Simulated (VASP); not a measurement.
# BN (Fm-3m) in VASP: a series of runs

The runs below take BN through single point, with PBE.

Program: VASP 6.6.1. These are calculated values, not measurements. Logs are shortened: lines on timing, memory, paths and dates and some standing lists are left out, and cuts for length are marked.

## 1. The cell of the first run

It takes space group Fm-3m (No. 225, cubic). Conventional cell: a = 3.492 Å, b = 3.492 Å, c = 3.492 Å, α = 90.00°, β = 90.00°, γ = 90.00°. B (site symmetry m-3m) has 6 N at 1.75 Å within 2.3 Å. N (site symmetry m-3m) has 6 B at 1.75 Å within 2.3 Å.

## 2. Single point, PBE

Input file INCAR:

```
  PREC = Accurate
  ENCUT = 600
  EDIFF = 1E-6
  ISMEAR = 0
  SIGMA = 0.01
  LREAL = False
  LASPH = True
  NELM = 120
  ALGO = Normal
  ISIF = 2
  LWAVE = False
  LCHARG = False
  GGA = PE
  NBANDS = 11
  GGA_COMPAT = False
```

Input file KPOINTS:

```
regular mesh
0
Gamma
  12 12 12
```

Input file POSCAR:

```
BN
1.0
    0.0000000000      1.7458259400      1.7458259400
    1.7458259400      0.0000000000      1.7458259400
    1.7458259400      1.7458259400      0.0000000000
B N
1 1
Direct
    0.0000000000      0.0000000000      0.0000000000
    0.5000000000      0.5000000000      0.5000000000
```

Potentials or basis: VASP PAW PBE potentials, release 64 (B, N).

The run is started by

```sh
> cat potpaw_PBE.64/B/POTCAR potpaw_PBE.64/N/POTCAR > POTCAR
> mpirun -np 1 vasp_std > vasp.out
```

OUTCAR:

```text
PREC = Accurate
   ENCUT = 600
   EDIFF = 1E-6
   ISMEAR = 0
   LREAL = False
   LASPH = True
   NELM = 120
   ISIF = 2
   GGA = PE

 ion  position               nearest neighbor table
   1  0.000  0.000  0.000-   2 1.75   2 1.75   2 1.75   2 1.75   2 1.75   2 1.75
   2  0.500  0.500  0.500-   1 1.75   1 1.75   1 1.75   1 1.75   1 1.75   1 1.75

  LATTYP: Found a face centered cubic cell.
 ALAT       =     3.4916518800

  Lattice vectors:

 A1 = (   0.0000000000,   1.7458259400,   1.7458259400)
 A2 = (   1.7458259400,   0.0000000000,   1.7458259400)
 A3 = (   1.7458259400,   1.7458259400,   0.0000000000)

Analysis of symmetry for initial positions (statically):
=====================================================================
 Subroutine PRICEL returns:
 Original cell was already a primitive cell.

 Routine SETGRP: Setting up the symmetry group for a
 face centered cubic supercell.

 Subroutine GETGRP returns: Found 48 space group operations
 (whereof 48 operations were pure point group operations)
 out of a pool of 48 trial point group operations.

The static configuration has the point symmetry O_h .

Analysis of symmetry for dynamics (positions and initial velocities):
=====================================================================
 Subroutine PRICEL returns:
 Original cell was already a primitive cell.

 Routine SETGRP: Setting up the symmetry group for a
 face centered cubic supercell.

 Subroutine GETGRP returns: Found 48 space group operations
 (whereof 48 operations were pure point group operations)
 out of a pool of 48 trial point group operations.

The dynamic configuration has the point symmetry O_h .

 Subroutine INISYM returns: Found 48 space group operations
 (whereof 48 operations are pure point group operations),
 and found     1 'primitive' translations

----------------------------------------------------------------------------------------

                                     Primitive cell

  volume of cell :      10.6422

  direct lattice vectors                    reciprocal lattice vectors
     0.000000000  1.745825940  1.745825940    -0.286397394  0.286397394  0.286397394
     1.745825940  0.000000000  1.745825940     0.286397394 -0.286397394  0.286397394
     1.745825940  1.745825940  0.000000000     0.286397394  0.286397394 -0.286397394

  length of vectors
     2.468970722  2.468970722  2.468970722     0.496054838  0.496054838  0.496054838

  position of ions in fractional coordinates (direct lattice)
     0.000000000  0.000000000  0.000000000
     0.500000000  0.500000000  0.500000000

  ion indices of the primitive-cell ions
   primitive index   ion index
                 1           1
                 2           2

----------------------------------------------------------------------------------------

 KPOINTS: regular mesh

Automatic generation of k-mesh.
 Grid dimensions read from file:
 generate k-points for:   12   12   12

 Generating k-lattice:

  Cartesian coordinates                     Fractional coordinates (reciprocal lattice)
    -0.023866450  0.023866450  0.023866450     0.083333333  0.000000000  0.000000000
     0.023866450 -0.023866450  0.023866450     0.000000000  0.083333333  0.000000000
     0.023866450  0.023866450 -0.023866450     0.000000000  0.000000000  0.083333333

  Length of vectors
     0.041337903  0.041337903  0.041337903

  Shift w.r.t. Gamma in fractional coordinates (k-lattice)
     0.000000000  0.000000000  0.000000000

 Subroutine IBZKPT returns following result:
 ===========================================

 Found     72 irreducible k-points:

 Following reciprocal coordinates:
            Coordinates               Weight
  0.000000  0.000000  0.000000      1.000000
  0.083333  0.000000  0.000000      8.000000
  0.166667  0.000000  0.000000      8.000000
  0.250000  0.000000  0.000000      8.000000
  0.333333  0.000000  0.000000      8.000000
  0.416667  0.000000  0.000000      8.000000
[... 16 lines left out ...]
  0.500000  0.166667  0.000000     24.000000
 -0.416667  0.166667  0.000000     24.000000
 [... further k-points ...]
   k-points           NKPTS =     72   k-points in BZ     NKDIM =     72   number of bands    NBANDS=     11
   number of dos      NEDOS =    301   number of ions     NIONS =      2
   total plane-waves  NPLWV =   8000
   dimension x,y,z NGX =    20 NGY =   20 NGZ =   20
   dimension x,y,z NGXF=    40 NGYF=   40 NGZF=   40
   ions per type =               1   1
   NGX,Y,Z   is equivalent  to a cutoff of  13.47, 13.47, 13.47 a.u.
   NGXF,Y,Z  is equivalent  to a cutoff of  26.93, 26.93, 26.93 a.u.
 SYSTEM =  unknown system
   PREC   = accura    normal or accurate (medium, high low for compatibility)
   ISTART =      0    job   : 0-new  1-cont  2-samecut
   ICHARG =      2    charge: 1-file 2-atom 10-const
   ISPIN  =      1    spin polarized calculation?
   LNONCOLLINEAR =      F non collinear calculations
   LSORBIT =      F    spin-orbit coupling
   LASPH  =      T    aspherical Exc in radial PAW
   ENCUT  =  600.0 eV  44.10 Ry    6.64 a.u.   4.93  4.93  4.93*2*pi/ulx,y,z
   NELM   =    120;   NELMIN=  2; NELMDL= -5     # of ELM steps
   EDIFF  = 0.1E-05   stopping-criterion for ELM
   LREAL  =      F    real-space projection
   EDIFFG = 0.1E-04   stopping-criterion for IOM
   NSW    =      0    number of steps for IOM
   IBRION =     -1    ionic relax: 0-MD 1-quasi-New 2-CG
   NFREE  =      0    steps in history (QN), initial steepest desc. (CG)
   ISIF   =      2    stress and relaxation
   ISYM   =      2    0-nonsym 1-usesym 2-fastsym
   POTIM  = 0.5000    time-step for ionic-motion
   TEBEG  =    0.0;   TEEND  =   0.0 temperature during run
   PSTRESS=    0.0 pullay stress
   NELECT =       8.0000    total number of electrons
   NUPDOWN=      -1.0000    fix difference up-down
   EMIN   =  10.00;   EMAX   =-10.00  energy-range for DOS
   EFERMI =   0.00;   METHOD = LEGACY
   ISMEAR =     0;   SIGMA  =   0.01  broadening in eV -4-tet -1-fermi 0-gaus
   EFERMI_NEDOS =   21; number of points for ismear=-14 and -15
   IALGO  =     38    algorithm
   IMIX   =      4    mixing-type and parameters
     AMIX     =   0.40;   BMIX     =  1.00
     AMIX_MAG =   1.60;   BMIX_MAG =  1.00
  volume/ion in A,a.u.               =       5.32        35.91
  Fermi-wavevector in a.u.,A,eV,Ry     =   1.488540  2.812933 30.147133  2.215752
  Thomas-Fermi vector in A             =   2.601562
   LORBIT       =      0    0 simple, 1 ext, 2 COOP (PROOUT), +10 PAW based schemes
   GGA     = PE    functional components
   LHFCALC =     F    Hartree Fock is set to
   AEXX    =    0.0000 exact exchange contribution
   IVDW    =     0    specifies the selected vdW correction
   LEPSILON=     F    determine dielectric tensor
   LRPA    =     F    only Hartree local field effects (RPA)
 non-spin polarized calculation
 Gauss-broadening in eV      SIGMA  =   0.01
  energy-cutoff  :      600.00
  volume of cell :       10.64
 maximum number of plane-waves:       366
   NGX =  9   NGY =  9   NGZ =  9

 number of electron       8.0000001 magnetization

 Free energy of the ion-electron system (eV)
  ---------------------------------------------------
  ext. energy  EPLUGINS =         0.00000000
  ---------------------------------------------------
  free energy    TOTEN  =       -13.94755536 eV

  energy without entropy =      -13.94755536  energy(sigma->0) =      -13.94755536

 E-fermi :  10.5518     XC(G=0): -13.7606

 val. band max:       10.4569852159   @ k =  -0.1667   0.1667   0.0000
 cond. band min:      11.6527225288   @ k =   0.5000   0.5000   0.0000
 fundamental gap:      1.1957373129
 Fermi energy:        10.5518026883

 k-point     1 :       0.0000    0.0000    0.0000
  band No.  band energies     occupation
      1     -12.1055      2.00000
      2       9.5243      2.00000
      3       9.5243      2.00000
      4       9.5244      2.00000
      5      19.6285      0.00000
      6      22.4954      0.00000
      7      22.4954      0.00000
      8      22.4954      0.00000
      9      28.9929      0.00000
     10      28.9929      0.00000
     11      28.9929      0.00000

 k-point     2 :       0.0833    0.0000    0.0000
  band No.  band energies     occupation
      1     -11.9100      2.00000
      2       8.6835      2.00000
      3       9.5089      2.00000
      4       9.5089      2.00000
      5      19.8531      0.00000
      6      21.8280      0.00000
      7      21.8280      0.00000
      8      22.3634      0.00000
      9      28.3717      0.00000
     10      29.4885      0.00000
     11      29.4885      0.00000

 k-point     3 :       0.1667    0.0000    0.0000
  band No.  band energies     occupation
      1     -11.3284      2.00000
      2       6.5959      2.00000
      3       9.4852      2.00000
      4       9.4852      2.00000
      5      19.7899      0.00000
      6      20.2889      0.00000
      7      20.2889      0.00000
      8      22.5028      0.00000
      9      28.0702      0.00000
     10      30.8931      0.00000
     11      30.8931      0.00000

 k-point     4 :       0.2500    0.0000    0.0000
  band No.  band energies     occupation
      1     -10.3794      2.00000
      2       3.9605      2.00000
      3       9.5009      2.00000
      4       9.5009      2.00000
      5      18.5583      0.00000
      6      18.5583      0.00000
      7      19.0694      0.00000
      8      23.1505      0.00000
      9      28.7651      0.00000
     10      33.0897      0.00000
     11      33.0897      0.00000

 k-point     5 :       0.3333    0.0000    0.0000
  band No.  band energies     occupation
      1      -9.1150      2.00000
      2       1.2702      2.00000
      3       9.5845      2.00000
      4       9.5845      2.00000
      5      17.0436      0.00000
      6      17.0436      0.00000
      7      18.3268      0.00000
      8      23.7133      0.00000
      9      30.2455      0.00000
     10      35.9673      0.00000
     11      35.9673      0.00000
[... 211 lines left out ...]
 k-point    21 :       0.3333    0.1667    0.0000
  band No.  band energies     occupation
      1      -9.2978      2.00000
      2       3.4368      2.00000
      3       7.2766      2.00000
      4       8.1480      2.00000
      5      14.8485      0.00000
      6      20.8704      0.00000
      7      21.2691      0.00000
      8      23.8316      0.00000
      9      25.3483      0.00000
     10      37.2340      0.00000
     11      38.5969      0.00000

 k-point    22 :       0.4167    0.1667    0.0000
  band No.  band energies     occupation
      1      -7.9614      2.00000
      2       0.9291      2.00000
      3       7.3649      2.00000
      4       7.4117      2.00000
      5      14.6300      0.00000
      6      19.8970      0.00000
      7      20.4344      0.00000
      8      24.5813      0.00000
      9      27.2162      0.00000
     10      38.5961      0.00000
     11      41.7288      0.00000

 k-point    23 :       0.5000    0.1667    0.0000
  band No.  band energies     occupation
      1      -6.6375      2.00000
      2      -1.0691      2.00000
      3       6.5832      2.00000
      4       7.7744      2.00000
      5      14.8610      0.00000
      6      18.5808      0.00000
      7      20.3151      0.00000
      8      24.9088      0.00000
      9      29.8135      0.00000
     10      36.9536      0.00000
     11      42.9308      0.00000

 k-point    24 :      -0.4167    0.1667    0.0000
  band No.  band energies     occupation
      1      -6.3666      2.00000
      2      -1.4222      2.00000
      3       5.9084      2.00000
      4       8.4704      2.00000
      5      15.4105      0.00000
      6      17.4783      0.00000
      7      20.5078      0.00000
      8      24.8609      0.00000
      9      32.2197      0.00000
     10      35.0114      0.00000
     11      39.5368      0.00000

 [... further k-points ...]

------------------------ aborting loop because EDIFF is reached ----------------------------------------

  FORCE on cell =-STRESS in cart. coord.  units (eV):
  Direction    XX          YY          ZZ          XY          YZ          ZX
  --------------------------------------------------------------------------------------
  -------------------------------------------------------------------------------------
  Total        0.2420036      0.2420036      0.2420036     -0.0000000      0.0000000     -0.0000000
  in kB       36.4333891     36.4333891     36.4333891     -0.0000000      0.0000000     -0.0000000
  external PRESSURE =      36.4333891 kB  Pullay stress =       0.0000000 kB

 VOLUME and BASIS-vectors are now :
 -----------------------------------------------------------------------------
  energy-cutoff  :      600.00
  volume of cell :       10.64
      direct lattice vectors                 reciprocal lattice vectors
     0.000000000  1.745825940  1.745825940    -0.286397394  0.286397394  0.286397394
     1.745825940  0.000000000  1.745825940     0.286397394 -0.286397394  0.286397394
     1.745825940  1.745825940  0.000000000     0.286397394  0.286397394 -0.286397394

 POSITION                                       TOTAL-FORCE (eV/Angst)
 -----------------------------------------------------------------------------------
      0.00000      0.00000      0.00000         0.000000     -0.000000      0.000000
      1.74583      1.74583      1.74583        -0.000000      0.000000     -0.000000
 -----------------------------------------------------------------------------------
    total drift:                                0.000000      0.000000      0.000000

  FREE ENERGIE OF THE ION-ELECTRON SYSTEM (eV)
  ---------------------------------------------------
  free  energy   TOTEN  =       -13.9475553625 eV

  energy  without entropy=      -13.9475553625  energy(sigma->0) =      -13.94755536
```

Run time: 6.5 s. Hardware: 1 thread of Intel Xeon Platinum 8559C (Emerald Rapids), shared host; peak memory 0.12 GiB.

Results:

- Free energy: -13.9476 eV
- Pressure: 3.6 GPa
- Band gap on the k mesh: 1.20 eV, indirect (least direct gap 5.85 eV)

Levels at points of the mesh, in eV from the valence-band top:
```
           k point  band 1  band 2  band 3  band 4  band 5  band 6  band 7  band 8  band 9
(0.00, 0.00, 0.00)  -22.56   -0.93   -0.93   -0.93    9.17   12.04   12.04   12.04   18.54
(0.50, 0.00, 0.00)  -17.37  -12.64   -0.69   -0.69    5.16    5.16    7.21   13.68   22.66
(0.50, 0.50, 0.00)  -14.54  -11.96   -5.69   -5.69    1.20    8.78   14.60   14.60   16.23
```

## 3. Single point, PBE

INCAR is that of step 2.

Input file KPOINTS:

```
regular mesh
0
Gamma
  16 16 16
```

POSCAR is that of step 2.

Potentials or basis: VASP PAW PBE potentials, release 64 (B, N).

The run is started by

```sh
> cat potpaw_PBE.64/B/POTCAR potpaw_PBE.64/N/POTCAR > POTCAR
> mpirun -np 1 vasp_std > vasp.out
```

Wall time 8.9 s (1 thread of Intel Xeon Platinum 8559C (Emerald Rapids), shared host); peak memory 0.13 GiB.

It converged, with:

```
Free energy            : -13.9476 eV
Pressure               : 3.6 GPa
Band gap on the k mesh : 1.25 eV, indirect (least direct gap 5.85 eV)
```

Levels at points of the mesh, in eV from the valence-band top:
```csv
k point,band 2,band 3,band 4,band 5,band 6,band 7
"(0.00, 0.00, 0.00)",-0.88,-0.88,-0.88,9.23,12.09,12.09
"(0.50, 0.00, 0.00)",-12.59,-0.64,-0.64,5.22,5.22,7.27
"(0.50, 0.50, 0.00)",-11.90,-5.64,-5.64,1.25,8.83,14.66
```

A k mesh can miss the band edges. As with any semilocal functional, this PBE gap is likely too small.

## 4. Single point, PBE

Input file INCAR:

```
PREC = Accurate
ENCUT = 600
EDIFF = 1E-6
ISMEAR = 0
SIGMA = 0.01
LREAL = F
LASPH = T
NELM = 120
ALGO = Normal
ISIF = 2
LWAVE = F
LCHARG = T
GGA = PE
LELF = T
LVHAR = T
NBANDS = 11
GGA_COMPAT = F
```

Input file KPOINTS:

```
regular mesh
0
Gamma
  20 20 20
```

POSCAR is that of step 3.

The run is started by

```sh
> cat potpaw_PBE.64/B/POTCAR potpaw_PBE.64/N/POTCAR > POTCAR
> mpirun -np 1 vasp_std > vasp.out
```

It took 14 s on 1 thread of Intel Xeon Platinum 8559C (Emerald Rapids), shared host; peak memory 0.15 GiB.

Results (log left out):

```
Free energy            : -13.9476 eV
Pressure               : 3.6 GPa
Band gap on the k mesh : 1.22 eV, indirect (least direct gap 5.85 eV)
```

Levels at points of the mesh, in eV from the valence-band top:
```
           k point  band 1  band 2  band 3  band 4  band 5  band 6  band 7  band 8
(0.00, 0.00, 0.00)  -22.54   -0.91   -0.91   -0.91    9.20   12.06   12.06   12.06
(0.50, 0.00, 0.00)  -17.34  -12.62   -0.67   -0.67    5.19    5.19    7.24   13.70
(0.50, 0.50, 0.00)  -14.51  -11.93   -5.67   -5.67    1.22    8.80   14.63   14.63
```

(Part 1 of 2 ends here.)
